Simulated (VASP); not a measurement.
# KH2Cl3 (R-3m) in VASP: single point with PBE

Aim: the single point of KH2Cl3 with PBE.

All numbers are computed with VASP 6.6.1; they aren't measurements. Logs are shortened: lines on timing, memory, paths and dates and some standing lists are left out, and cuts for length are marked.

### 1 The cell of the first run

It takes space group R-3m (No. 166, trigonal). Conventional cell: a = 5.826 Å, b = 5.826 Å, c = 15.012 Å, α = 90.00°, β = 90.00°, γ = 120.00°. Within 4.5 Å of K (site symmetry -3m) lie 14 Cl at 3.43 to 4.32 Å and 6 H at 3.44 Å. Within 1.9 Å of H (site symmetry 3m) lie 2 Cl at 1.39 to 1.80 Å. Within 1.9 Å of Cl (site symmetry 3m) lie 1 H at 1.39 Å. Within 2.4 Å of Cl (site symmetry -3m) lie 2 H at 1.80 Å.

### 2 Single point, PBE

INCAR

```
ALGO = Normal
EDIFF = 1E-6
ENCUT = 500
GGA = PE
GGA_COMPAT = False
ISIF = 2
ISMEAR = 0
LASPH = True
LCHARG = True
LELF = True
LREAL = False
LVHAR = True
LWAVE = False
NBANDS = 25
NELM = 120
PREC = Accurate
SIGMA = 0.15
```

KPOINTS

```
k-points
0
Gamma
  3 3 3
```

POSCAR

```
KH2Cl3
1.0
    2.9132277685      1.6819528346      5.0039912787
   -2.9132277685      1.6819528346      5.0039912787
    0.0000000000     -3.3639056744      5.0039912769
K H Cl
1 2 3
Direct
    0.0000000000      0.0000000000      0.0000000000
    0.3803885570      0.3803885570      0.3803885570
    0.6196114430      0.6196114430      0.6196114430
    0.2875493213      0.2875493213      0.2875493213
    0.7124506787      0.7124506787      0.7124506787
    0.5000000000      0.5000000000      0.5000000000
```

Potentials or basis: VASP PAW PBE potentials, release 64 (K_sv, H, Cl).

Started as:

```bash
> cat potpaw_PBE.64/K_sv/POTCAR potpaw_PBE.64/H/POTCAR potpaw_PBE.64/Cl/POTCAR > POTCAR
> mpirun -np 1 vasp_std > vasp.out
```

OUTCAR:

```text
EDIFF = 1E-6
   ENCUT = 500
   GGA = PE
   ISIF = 2
   ISMEAR = 0
   LASPH = True
   LREAL = False
   NELM = 120
   PREC = Accurate

 ion  position               nearest neighbor table
   1  0.000  0.000  0.000-
   2  0.380  0.380  0.380-   4 1.39
   3  0.620  0.620  0.620-   5 1.39
   4  0.288  0.288  0.288-   2 1.39
   5  0.712  0.712  0.712-   3 1.39
   6  0.500  0.500  0.500-

  LATTYP: Found a trigonal (rhomboedric) cell.
 ALAT       =     6.0295762775
 COS(alpha) =     0.5331199784

  Lattice vectors:

 A1 = (   2.9132277685,   1.6819528346,   5.0039912787)
 A2 = (  -2.9132277685,   1.6819528346,   5.0039912787)
 A3 = (   0.0000000000,  -3.3639056744,   5.0039912769)

Analysis of symmetry for initial positions (statically):
=====================================================================
 Subroutine PRICEL returns:
 Original cell was already a primitive cell.

 Routine SETGRP: Setting up the symmetry group for a
 trigonal (rhombohedral) supercell.

 Subroutine GETGRP returns: Found 12 space group operations
 (whereof 12 operations were pure point group operations)
 out of a pool of 12 trial point group operations.

The static configuration has the point symmetry D_3d.

Analysis of symmetry for dynamics (positions and initial velocities):
=====================================================================
 Subroutine PRICEL returns:
 Original cell was already a primitive cell.

 Routine SETGRP: Setting up the symmetry group for a
 trigonal (rhombohedral) supercell.

 Subroutine GETGRP returns: Found 12 space group operations
 (whereof 12 operations were pure point group operations)
 out of a pool of 12 trial point group operations.

The dynamic configuration has the point symmetry D_3d.

 Subroutine INISYM returns: Found 12 space group operations
 (whereof 12 operations are pure point group operations),
 and found     1 'primitive' translations

----------------------------------------------------------------------------------------

                                     Primitive cell

  volume of cell :     147.1147

[... 73 lines left out ...]
   LSORBIT =      F    spin-orbit coupling
   LASPH  =      T    aspherical Exc in radial PAW
   ENCUT  =  500.0 eV  36.75 Ry    6.06 a.u.  10.99 10.99 10.99*2*pi/ulx,y,z
   NELM   =    120;   NELMIN=  2; NELMDL= -5     # of ELM steps
   EDIFF  = 0.1E-05   stopping-criterion for ELM
   LREAL  =      F    real-space projection
   EDIFFG = 0.1E-04   stopping-criterion for IOM
   NSW    =      0    number of steps for IOM
   IBRION =     -1    ionic relax: 0-MD 1-quasi-New 2-CG
   NFREE  =      0    steps in history (QN), initial steepest desc. (CG)
   ISIF   =      2    stress and relaxation
   ISYM   =      2    0-nonsym 1-usesym 2-fastsym
   POTIM  = 0.5000    time-step for ionic-motion
   TEBEG  =    0.0;   TEEND  =   0.0 temperature during run
   PSTRESS=    0.0 pullay stress
   NELECT =      32.0000    total number of electrons
   NUPDOWN=      -1.0000    fix difference up-down
   EMIN   =  10.00;   EMAX   =-10.00  energy-range for DOS
   EFERMI =   0.00;   METHOD = LEGACY
   ISMEAR =     0;   SIGMA  =   0.15  broadening in eV -4-tet -1-fermi 0-gaus
   EFERMI_NEDOS =   21; number of points for ismear=-14 and -15
   IALGO  =     38    algorithm
   IMIX   =      4    mixing-type and parameters
     AMIX     =   0.40;   BMIX     =  1.00
     AMIX_MAG =   1.60;   BMIX_MAG =  1.00
  volume/ion in A,a.u.               =      24.52       165.46
  Fermi-wavevector in a.u.,A,eV,Ry     =   0.984554  1.860537 13.188757  0.969346
  Thomas-Fermi vector in A             =   2.115795
   LORBIT       =      0    0 simple, 1 ext, 2 COOP (PROOUT), +10 PAW based schemes
   GGA     = PE    functional components
   LHFCALC =     F    Hartree Fock is set to
   AEXX    =    0.0000 exact exchange contribution
   IVDW    =     0    specifies the selected vdW correction
   LEPSILON=     F    determine dielectric tensor
   LRPA    =     F    only Hartree local field effects (RPA)
 non-spin polarized calculation
 Gauss-broadening in eV      SIGMA  =   0.15
  energy-cutoff  :      500.00
  volume of cell :      147.11
 maximum number of plane-waves:      3756
 NGX is ok and might be reduce to    48

 number of electron      32.0000001 magnetization

 Free energy of the ion-electron system (eV)
  ---------------------------------------------------
  ext. energy  EPLUGINS =         0.00000000
  ---------------------------------------------------
  free energy    TOTEN  =       -18.99045295 eV

  energy without entropy =      -18.99045295  energy(sigma->0) =      -18.99045295

 E-fermi :  -1.0882     XC(G=0):  -7.1229

 val. band max:       -1.8489134359   @ k =   0.3333   0.3333   0.0000
 cond. band min:       3.0754906511   @ k =   0.0000   0.0000   0.0000
 fundamental gap:      4.9244040870
 Fermi energy:        -1.0881930972

 k-point     1 :       0.0000    0.0000    0.0000
  band No.  band energies     occupation
      1     -30.1518      2.00000
      2     -16.0251      2.00000
      3     -15.5478      2.00000
      4     -14.0612      2.00000
      5     -13.6391      2.00000
      6     -13.6080      2.00000
[... 157 lines left out ...]
     24       7.4705      0.00000
     25       7.8476      0.00000

------------------------ aborting loop because EDIFF is reached ----------------------------------------

  FORCE on cell =-STRESS in cart. coord.  units (eV):
  Direction    XX          YY          ZZ          XY          YZ          ZX
  --------------------------------------------------------------------------------------
  -------------------------------------------------------------------------------------
  Total        0.0813656      0.0813656      0.1420909      0.0000000     -0.0000000      0.0000000
  in kB        0.8861253      0.8861253      1.5474646      0.0000000     -0.0000000      0.0000000
  external PRESSURE =       1.1065718 kB  Pullay stress =       0.0000000 kB

 VOLUME and BASIS-vectors are now :
 -----------------------------------------------------------------------------
  energy-cutoff  :      500.00
  volume of cell :      147.11
      direct lattice vectors                 reciprocal lattice vectors
     2.913227769  1.681952835  5.003991279     0.171630933  0.099091165  0.066613492
    -2.913227769  1.681952835  5.003991279    -0.171630933  0.099091165  0.066613492
     0.000000000 -3.363905674  5.003991277     0.000000000 -0.198182331  0.066613492

 POSITION                                       TOTAL-FORCE (eV/Angst)
 -----------------------------------------------------------------------------------
      0.00000      0.00000      0.00000        -0.000000     -0.000000     -0.000000
      0.00000     -0.00000      5.71038         0.000000      0.000000     -0.061465
      0.00000     -0.00000      9.30159         0.000000     -0.000000      0.061465
      0.00000     -0.00000      4.31668         0.000000     -0.000000      0.049616
      0.00000     -0.00000     10.69529         0.000000      0.000000     -0.049616
      0.00000     -0.00000      7.50599         0.000000     -0.000000      0.000000
 -----------------------------------------------------------------------------------
    total drift:                                0.000000     -0.000000      0.000000

  FREE ENERGIE OF THE ION-ELECTRON SYSTEM (eV)
  ---------------------------------------------------
  free  energy   TOTEN  =       -18.9904529532 eV

  energy  without entropy=      -18.9904529532  energy(sigma->0) =      -18.99045295
```

OSZICAR:

```text
N       E                     dE             d eps       ncg     rms          rms(c)
DAV:   1     0.218878026619E+03    0.21888E+03   -0.13642E+04   300   0.108E+03
DAV:   2    -0.183255542008E+01   -0.22071E+03   -0.20827E+03   445   0.240E+02
DAV:   3    -0.188796042174E+02   -0.17047E+02   -0.16957E+02   416   0.655E+01
DAV:   4    -0.194200550034E+02   -0.54045E+00   -0.53949E+00   456   0.106E+01
DAV:   5    -0.194309012011E+02   -0.10846E-01   -0.10843E-01   446   0.147E+00    0.957E+00
DAV:   6    -0.190455243269E+02    0.38538E+00   -0.52809E-01   400   0.317E+00    0.573E+00
DAV:   7    -0.189875712364E+02    0.57953E-01   -0.36925E-01   399   0.269E+00    0.176E+00
DAV:   8    -0.189897967598E+02   -0.22255E-02   -0.49646E-02   415   0.117E+00    0.428E-01
DAV:   9    -0.189900669063E+02   -0.27015E-03   -0.29756E-03   400   0.288E-01    0.150E-01
DAV:  10    -0.189904237624E+02   -0.35686E-03   -0.80396E-04   406   0.178E-01    0.285E-02
DAV:  11    -0.189904454919E+02   -0.21729E-04   -0.90617E-05   408   0.576E-02    0.479E-02
DAV:  12    -0.189904482844E+02   -0.27924E-05   -0.13542E-05   407   0.180E-02    0.252E-02
DAV:  13    -0.189904525974E+02   -0.43130E-05   -0.10053E-05   408   0.198E-02    0.918E-03
DAV:  14    -0.189904529532E+02   -0.35582E-06   -0.79772E-07   280   0.540E-03
   1 F= -.18990453E+02 E0= -.18990453E+02  d E =-.159187E-12
```

stdout:

```text
POSCAR found type information on POSCAR K H Cl
 POSCAR found :  3 types and       6 ions
 scaLAPACK will be used
 LDA part: xc-table for (Slater+PW92), standard interpolation
 POSCAR, INCAR and KPOINTS ok, starting setup
 FFT: planning ... GRIDC
 FFT: planning ... GRID_SOFT
 FFT: planning ... GRID
 WAVECAR not read
 entering main loop
```

Run time: 37 s. Hardware: 1 thread of Intel Xeon (Emerald Rapids), shared host; peak memory 0.32 GiB.

Results:

```
Free energy            : -18.9905 eV
Pressure               : 0.1 GPa
Largest force          : 0.061 eV/Å
Band gap on the k mesh : 4.92 eV (least direct gap 5.18 eV)
```

Forces on the atoms (eV/Å):
```
K    0.000  0.000  0.000
H    0.000  0.000 -0.061
H    0.000  0.000  0.061
Cl   0.000  0.000  0.050
Cl   0.000  0.000 -0.050
Cl   0.000  0.000  0.000
```

Levels at points of the mesh, in eV from the valence-band top:
| k point | band 13 | band 14 | band 15 | band 16 | band 17 | band 18 | band 19 | band 20 |
| --- | --- | --- | --- | --- | --- | --- | --- | --- |
| (0.00, 0.00, 0.00) | -0.80 | -0.30 | -0.25 | -0.25 | 4.92 | 6.94 | 7.61 | 7.61 |

Caveat: the k points lie up to 0.44 Å⁻¹ apart. A k mesh can miss the band edges.
